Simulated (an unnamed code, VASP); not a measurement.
## NiTe2 in VASP and in the unnamed code

The input INCAR:

```
SYSTEM = NiTe2
ALGO = Normal
EDIFF = 1E-6
EDIFFG = -0.005
ENCUT = 600
IBRION = 2
ISIF = 3
ISMEAR = 0
LASPH = .True.
LCHARG = .False.
LREAL = .False.
LWAVE = .False.
NELM = 100
NSW = 70
PREC = Accurate
SIGMA = 0.1
```

The input KPOINTS:

```
k-points
0
Gamma
  12 12 8
  0 0 0
```

POSCAR

```
NiTe2
1.0
    3.8408305768      0.0000000000      0.0000000000
   -1.9204152884      3.3262568512      0.0000000000
    0.0000000000      0.0000000000      5.1168428535
Ni Te
1 2
Direct
    0.0000000000      0.0000000000      0.0000000000
    0.3333333333      0.6666666667      0.2561831359
    0.6666666667      0.3333333333      0.7438168641
```

Input for the unnamed code:

```yaml
crystal:
  lattice:
    - [3.8408305768, 0.0, 0.0]
    - [-1.9204152884, 3.3262568512, 0.0]
    - [0.0, 0.0, 5.1168428535]
  atoms:
    - { symbol: Ni, position: [0.0, 0.0, 0.0] }
    - { symbol: Te, position: [0.3333333333, 0.6666666667, 0.2561831359] }
    - { symbol: Te, position: [0.6666666667, 0.3333333333, 0.7438168641] }
basis:
  ecutwfc: 420
kpoints:
  mp_grid: { grid: [12, 12, 8] }
hamiltonian:
  xc: lda
scf:
  occupations: { method: gaussian, width: 0.1 }
output:
  forces: true
  stress: true
  eigenvalues: true
relax:
  adjacent_minimum: "off"
  f_tol: 0.005
  max_steps: 50
  cell: { stress_tol: 0.05 }
```

Alike in both runs: task relaxation of cell and atoms; functional LDA; k mesh 12 × 12 × 8; occupations gaussian, width 0.1 eV; no spin polarisation.

|  | VASP | unnamed code |
| --- | --- | --- |
| version | VASP 6.6.1 | unnamed code |
| potentials or method | VASP PAW LDA potentials, release 64 (Ni, Te) | scalar-relativistic, plane waves, PAW |
| plane-wave cutoff (eV) | 600 | 420 |
| valence electrons in the cell | 22 | 50 |

The unnamed code gave:

```
gap on the k mesh at the Fermi level, each at its own relaxed structure (eV)  : none
relaxed volume (Å³/atom)                                                      : 21.27
relaxed length of the cell vector where the two differ most in proportion (Å) : 5.112
```

Q: Estimate VASP's values.

A: gap on the k mesh at the Fermi level, each at its own relaxed structure (eV): none; relaxed volume (Å³/atom): 21.25; relaxed length of the cell vector where the two differ most in proportion (Å): 5.106.

LDA's correlation is that of Perdew and Zunger in VASP and of Perdew and Wang (1992) in the unnamed code. A gap of «none» marks a metal or a gap that the smearing closes. VASP's potentials hold 22 valence electrons a cell and the unnamed code's 50, so a difference there can come from the potentials and not from the codes.

Neither program's run includes spin-orbit coupling.

Cost of the runs:

|  | VASP | unnamed code |
| --- | --- | --- |
| wall time | not given | 81 s |
| run on | 1 core | 1 thread |
| processor | AMD EPYC 9R45 (Zen 5) | Arm Neoverse V1 |
| launch command | `mpirun -np 1 vasp_std > vasp.out` | `dft run input.yaml --threads 1 --pin off --max-ram 2560MiB --backend cpu --events-out ev --progress --plain --runs-dir out` |

Each time is that of a single run on a shared host, so it is rough. The unnamed code's time covers its whole relaxation, of 6 steps. The unnamed code was a development build. These times show the scale of the cost.
